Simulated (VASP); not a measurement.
# W3O in VASP: single point with PBE+U

Aim: the single point of W3O with PBE+U.

Everything below comes from runs of VASP 6.6.1. Logs are shortened: lines on timing, memory, paths and dates and some standing lists are left out, and cuts for length are marked.

## (1) The cell of the first run

The cell holds a slab with vacuum, 4 atoms: a = 2.757 Å, b = 2.757 Å, c = 19.856 Å, α = 90.00°, β = 90.00°, γ = 109.47°.

## (2) Single point, PBE+U

File INCAR:

```
SYSTEM = W3O
  ALGO = Normal
  DIPOL = 0.5 0.5 0.356
  EDIFF = 1E-6
  ENCUT = 520
  GGA = PE
  GGA_COMPAT = .FALSE.
  IDIPOL = 3
  ISIF = 2
  ISMEAR = 0
  LASPH = .TRUE.
  LCHARG = .TRUE.
  LDAU = .TRUE.
  LDAUJ = 0 0
  LDAUL = 2 -1
  LDAUPRINT = 1
  LDAUTYPE = 2
  LDAUU = 3 0
  LDIPOL = .TRUE.
  LELF = .TRUE.
  LMAXMIX = 4
  LREAL = .FALSE.
  LVACPOTAV = .TRUE.
  LVHAR = .TRUE.
  LWAVE = .FALSE.
  NBANDS = 32
  NELM = 200
  NELMDL = -8
  PREC = Accurate
  SIGMA = 0.1
```

File KPOINTS:

```
k-points
0
G
  10 10 1
  0 0 0
```

File POSCAR:

```
W3O
1.0
    2.7571643597      0.0000000000      0.0000000000
   -0.9190547866      2.5994794874      0.0000000000
    0.0000000000      0.0000000000     19.8562161029
W O
3 1
Direct
    0.5000000000      0.5000000000      0.2014482507
    0.0000000000      0.0000000000      0.3111437107
    0.5000000000      0.5000000000      0.4208362792
    0.6666666667      1.0000000000      0.4886123214
```

Potentials or basis: VASP PAW PBE potentials, release 64 (W_sv, O).

Run with:

```
> cat potpaw_PBE.64/W_sv/POTCAR potpaw_PBE.64/O/POTCAR > POTCAR
> mpirun -np 1 vasp_std > vasp.out
```

OUTCAR:

```text
SYSTEM = W3O
   EDIFF = 1E-6
   ENCUT = 520
   GGA = PE
   ISIF = 2
   ISMEAR = 0
   LASPH = .TRUE.
   LREAL = .FALSE.
   NELM = 200
   NELMDL = -8
   PREC = Accurate

 ion  position               nearest neighbor table
   1  0.500  0.500  0.201-   2 2.70   2 2.70   2 3.13   2 3.13
   2  0.000  0.000  0.311-   3 2.70   3 2.70   1 2.70   1 2.70   3 3.13   3 3.13   1 3.13   1 3.13

   3  0.500  0.500  0.421-   4 1.87   4 2.08   4 2.62   2 2.70   2 2.70   2 3.13   2 3.13
   4  0.667  0.000  0.489-   3 1.87   3 2.08   3 2.62

  LATTYP: Found a base centered orthorhombic cell.
 ALAT       =     3.1836991705
 B/A-ratio  =     1.4142135624
 C/A-ratio  =     6.2368380427

  Lattice vectors:

 A1 = (   2.7571643597,   0.0000000000,   0.0000000000)
 A2 = (  -0.9190547866,   2.5994794874,   0.0000000000)
 A3 = (   0.0000000000,   0.0000000000,  19.8562161029)

Analysis of symmetry for initial positions (statically):
=====================================================================
 Subroutine PRICEL returns:
 Original cell was already a primitive cell.

 Routine SETGRP: Setting up the symmetry group for a
 base centered orthorhombic supercell.

 Subroutine GETGRP returns: Found  1 space group operations
 (whereof  1 operations were pure point group operations)
 out of a pool of  8 trial point group operations.

The static configuration has the point symmetry C_1 .

Analysis of symmetry for dynamics (positions and initial velocities):
=====================================================================
 Subroutine PRICEL returns:
 Original cell was already a primitive cell.

 Routine SETGRP: Setting up the symmetry group for a
 base centered orthorhombic supercell.

 Subroutine GETGRP returns: Found  1 space group operations
 (whereof  1 operations were pure point group operations)
 out of a pool of  8 trial point group operations.

The dynamic configuration has the point symmetry C_1 .

 Subroutine INISYM returns: Found  1 space group operations
 (whereof  1 operations are pure point group operations),
 and found     1 'primitive' translations

----------------------------------------------------------------------------------------

                                     Primitive cell

  volume of cell :     142.3133

  direct lattice vectors                    reciprocal lattice vectors
     2.757164360  0.000000000  0.000000000     0.362691472  0.128230800  0.000000000
    -0.919054787  2.599479487  0.000000000     0.000000000  0.384692399  0.000000000
     0.000000000  0.000000000 19.856216103     0.000000000  0.000000000  0.050362063

  length of vectors
     2.757164360  2.757164360 19.856216103     0.384692399  0.384692399  0.050362063

  position of ions in fractional coordinates (direct lattice)
     0.500000000  0.500000000  0.201448251
     0.000000000  0.000000000  0.311143711
     0.500000000  0.500000000  0.420836279
     0.666666667  0.000000000  0.488612321

  ion indices of the primitive-cell ions
   primitive index   ion index
                 1           1
                 2           2
                 3           3
                 4           4

----------------------------------------------------------------------------------------

 KPOINTS: k-points

Automatic generation of k-mesh.
 Grid dimensions read from file:
 generate k-points for:   10   10    1

[... 42 lines left out ...]
 -0.300000  0.100000  0.000000      2.000000
  0.100000 -0.300000  0.000000      2.000000
 [... further k-points ...]
   k-points           NKPTS =     52   k-points in BZ     NKDIM =     52   number of bands    NBANDS=     32
   number of dos      NEDOS =    301   number of ions     NIONS =      4
   total plane-waves  NPLWV =  86400
   dimension x,y,z NGX =    24 NGY =   24 NGZ =  150
   dimension x,y,z NGXF=    48 NGYF=   48 NGZF=  300
   ions per type =               3   1
   NGX,Y,Z   is equivalent  to a cutoff of  14.47, 14.47, 12.56 a.u.
   NGXF,Y,Z  is equivalent  to a cutoff of  28.94, 28.94, 25.12 a.u.
 SYSTEM =  W3O
   PREC   = accura    normal or accurate (medium, high low for compatibility)
   ISTART =      0    job   : 0-new  1-cont  2-samecut
   ICHARG =      2    charge: 1-file 2-atom 10-const
   ISPIN  =      1    spin polarized calculation?
   LNONCOLLINEAR =      F non collinear calculations
   LSORBIT =      F    spin-orbit coupling
   LASPH  =      T    aspherical Exc in radial PAW
   ENCUT  =  520.0 eV  38.22 Ry    6.18 a.u.   5.13  5.13 36.92*2*pi/ulx,y,z
   NELM   =    200;   NELMIN=  2; NELMDL= -8     # of ELM steps
   EDIFF  = 0.1E-05   stopping-criterion for ELM
   LREAL  =      F    real-space projection
   EDIFFG = 0.1E-04   stopping-criterion for IOM
   NSW    =      0    number of steps for IOM
   IBRION =     -1    ionic relax: 0-MD 1-quasi-New 2-CG
   NFREE  =      0    steps in history (QN), initial steepest desc. (CG)
   ISIF   =      2    stress and relaxation
   ISYM   =      2    0-nonsym 1-usesym 2-fastsym
   POTIM  = 0.5000    time-step for ionic-motion
   TEBEG  =    0.0;   TEEND  =   0.0 temperature during run
   PSTRESS=    0.0 pullay stress
   NELECT =      48.0000    total number of electrons
   NUPDOWN=      -1.0000    fix difference up-down
   EMIN   =  10.00;   EMAX   =-10.00  energy-range for DOS
   EFERMI =   0.00;   METHOD = LEGACY
   ISMEAR =     0;   SIGMA  =   0.10  broadening in eV -4-tet -1-fermi 0-gaus
   EFERMI_NEDOS =   21; number of points for ismear=-14 and -15
   IALGO  =     38    algorithm
   IMIX   =      4    mixing-type and parameters
     AMIX     =   0.40;   BMIX     =  1.00
     AMIX_MAG =   1.60;   BMIX_MAG =  1.00
  volume/ion in A,a.u.               =      35.58       240.09
  Fermi-wavevector in a.u.,A,eV,Ry     =   1.139568  2.153470 17.668718  1.298614
  Thomas-Fermi vector in A             =   2.276271
   LORBIT       =      0    0 simple, 1 ext, 2 COOP (PROOUT), +10 PAW based schemes
 LDA+U is selected, type is set to LDAUTYPE =  2
   angular momentum for each species LDAUL =     2   -1
   U (eV)           for each species LDAUU =   3.0  0.0
   J (eV)           for each species LDAUJ =   0.0  0.0
   GGA     = PE    functional components
   LHFCALC =     F    Hartree Fock is set to
   AEXX    =    0.0000 exact exchange contribution
   IVDW    =     0    specifies the selected vdW correction
   LEPSILON=     F    determine dielectric tensor
   LRPA    =     F    only Hartree local field effects (RPA)
 non-spin polarized calculation
 Gauss-broadening in eV      SIGMA  =   0.10
  energy-cutoff  :      520.00
  volume of cell :      142.31
 maximum number of plane-waves:      3862
 NGX is ok and might be reduce to    24

 dipolmoment           0.000000      0.000000     -0.465295 electrons x Angstroem

atom =   1  type =  1  l = 2

 onsite density matrix

spin component  1
[... 83 lines left out ...]
  o =  0.2445  v =  0.8264 -0.0370 -0.4288 -0.3027 -0.2005  0.0000  0.0000  0.0000  0.0000  0.0000      0.0000  0.0000  0.0000  0.0000  0.0000  0.0000  0.0000  0.0000  0.0000  0.0000
  o =  0.2445  v =  0.0000  0.0000  0.0000  0.0000  0.0000  0.8264 -0.0370 -0.4288 -0.3027 -0.2005      0.0000  0.0000  0.0000  0.0000  0.0000  0.0000  0.0000  0.0000  0.0000  0.0000
  o =  0.2683  v = -0.1384  0.2340  0.2408 -0.9021  0.2332  0.0000  0.0000  0.0000  0.0000  0.0000      0.0000  0.0000  0.0000  0.0000  0.0000  0.0000  0.0000  0.0000  0.0000  0.0000
  o =  0.2683  v =  0.0000  0.0000  0.0000  0.0000  0.0000 -0.1384  0.2340  0.2408 -0.9021  0.2332      0.0000  0.0000  0.0000  0.0000  0.0000  0.0000  0.0000  0.0000  0.0000  0.0000
  o =  0.3675  v =  0.2485 -0.8044  0.4371 -0.0493  0.3126  0.0000  0.0000  0.0000  0.0000  0.0000      0.0000  0.0000  0.0000  0.0000  0.0000  0.0000  0.0000  0.0000  0.0000  0.0000
  o =  0.3675  v =  0.0000  0.0000  0.0000  0.0000  0.0000  0.2485 -0.8044  0.4371 -0.0493  0.3126      0.0000  0.0000  0.0000  0.0000  0.0000  0.0000  0.0000  0.0000  0.0000  0.0000
  o =  0.3764  v =  0.4837  0.5446  0.5254  0.2922  0.3285  0.0000  0.0000  0.0000  0.0000  0.0000      0.0000  0.0000  0.0000  0.0000  0.0000  0.0000  0.0000  0.0000  0.0000  0.0000
  o =  0.3764  v =  0.0000  0.0000  0.0000  0.0000  0.0000  0.4837  0.5446  0.5254  0.2922  0.3285      0.0000  0.0000  0.0000  0.0000  0.0000  0.0000  0.0000  0.0000  0.0000  0.0000
  o =  0.4143  v =  0.0000  0.0000  0.0000  0.0000  0.0000 -0.0462  0.0126 -0.5395  0.0826  0.8366      0.0000  0.0000  0.0000  0.0000  0.0000  0.0000  0.0000  0.0000  0.0000  0.0000
  o =  0.4143  v = -0.0462  0.0126 -0.5395  0.0826  0.8366  0.0000  0.0000  0.0000  0.0000  0.0000      0.0000  0.0000  0.0000  0.0000  0.0000  0.0000  0.0000  0.0000  0.0000  0.0000

 number of electron      48.0000002 magnetization

 dipolmoment           0.000000      0.000000      0.082093 electrons x Angstroem

 Free energy of the ion-electron system (eV)
  ---------------------------------------------------
  ext. energy  EPLUGINS =         0.00000000
  ---------------------------------------------------
  free energy    TOTEN  =       -34.14913262 eV

  energy without entropy =      -34.13412503  energy(sigma->0) =      -34.14162882

 E-fermi :   0.4547     XC(G=0):  -6.0291

 val. band max:        0.4502424333   @ k =   0.4000   0.5000   0.0000
 cond. band min:       0.4687457027   @ k =  -0.2000   0.2000   0.0000
 fundamental gap:      0.0185032693
 Fermi energy:         0.4547235500

 k-point     1 :       0.0000    0.0000    0.0000
  band No.  band energies     occupation
      1     -74.6485      2.00000
      2     -73.9980      2.00000
      3     -73.9160      2.00000
      4     -39.1053      2.00000
      5     -38.6297      2.00000
      6     -38.5510      2.00000
[... 829 lines left out ...]
     31       3.7783      0.00000
     32       4.1121      0.00000

 [... further k-points ...]

------------------------ aborting loop because EDIFF is reached ----------------------------------------

  FORCE on cell =-STRESS in cart. coord.  units (eV):
  Direction    XX          YY          ZZ          XY          YZ          ZX
  --------------------------------------------------------------------------------------
  -------------------------------------------------------------------------------------
  Total        2.2080513      3.6021012      4.8180171     -2.1585954      2.8591457      1.2172132
  in kB       24.8584592     40.5528094     54.2417106    -24.3016789     32.1885436     13.7035060
  external PRESSURE =      39.8843264 kB  Pullay stress =       0.0000000 kB

 VOLUME and BASIS-vectors are now :
 -----------------------------------------------------------------------------
  energy-cutoff  :      520.00
  volume of cell :      142.31
      direct lattice vectors                 reciprocal lattice vectors
     2.757164360  0.000000000  0.000000000     0.362691472  0.128230800  0.000000000
    -0.919054787  2.599479487  0.000000000     0.000000000  0.384692399  0.000000000
     0.000000000  0.000000000 19.856216103     0.000000000  0.000000000  0.050362063

 POSITION                                       TOTAL-FORCE (eV/Angst)
 -----------------------------------------------------------------------------------
      0.91905      1.29974      4.00000         0.000459      0.132180     -0.562977
      0.00000      0.00000      6.17814        -0.280645     -0.365113     -0.758147
      0.91905      1.29974      8.35622        -0.172109     -1.729315      0.753003
      1.83811      0.00000      9.70199         0.452295      1.962249      0.568122
 -----------------------------------------------------------------------------------
    total drift:                                0.000008      0.000011      0.000301

  FREE ENERGIE OF THE ION-ELECTRON SYSTEM (eV)
  ---------------------------------------------------
  free  energy   TOTEN  =       -34.1491326159 eV

  energy  without entropy=      -34.1341250321  energy(sigma->0) =      -34.14162882

 vacuum level on the upper side and lower side of the slab         7.468         5.396
```

Run time: 9.8 min. Hardware: 1 thread of Oxide Virtual Turin-like, shared host; peak memory 0.36 GiB.

What came out:

* Free energy: -34.1491 eV
* Largest force: 2.092 eV/Å
* Band gap on the k mesh: zero (bands 24 and 25 overlap by 1.88 eV)

Forces in eV/Å, atoms in the order of the input:
```
W    0.000  0.132 -0.563
W   -0.281 -0.365 -0.758
W   -0.172 -1.729  0.753
O    0.452  1.962  0.568
```

Eigenvalues of the final occupation matrices:
```csv
site,spin,trace,eigenvalues
site 1 d,1,1.63,0.24 0.25 0.34 0.36 0.43
site 1 d,2,1.63,0.24 0.25 0.34 0.36 0.43
site 2 d,1,1.69,0.23 0.23 0.39 0.40 0.43
site 2 d,2,1.69,0.23 0.23 0.39 0.40 0.43
site 3 d,1,1.67,0.24 0.27 0.37 0.38 0.41
site 3 d,2,1.67,0.24 0.27 0.37 0.38 0.41
```

Caveat: spin-orbit coupling is left out, which moves the levels of the heavy elements; U without spin polarisation on a metal has little footing.
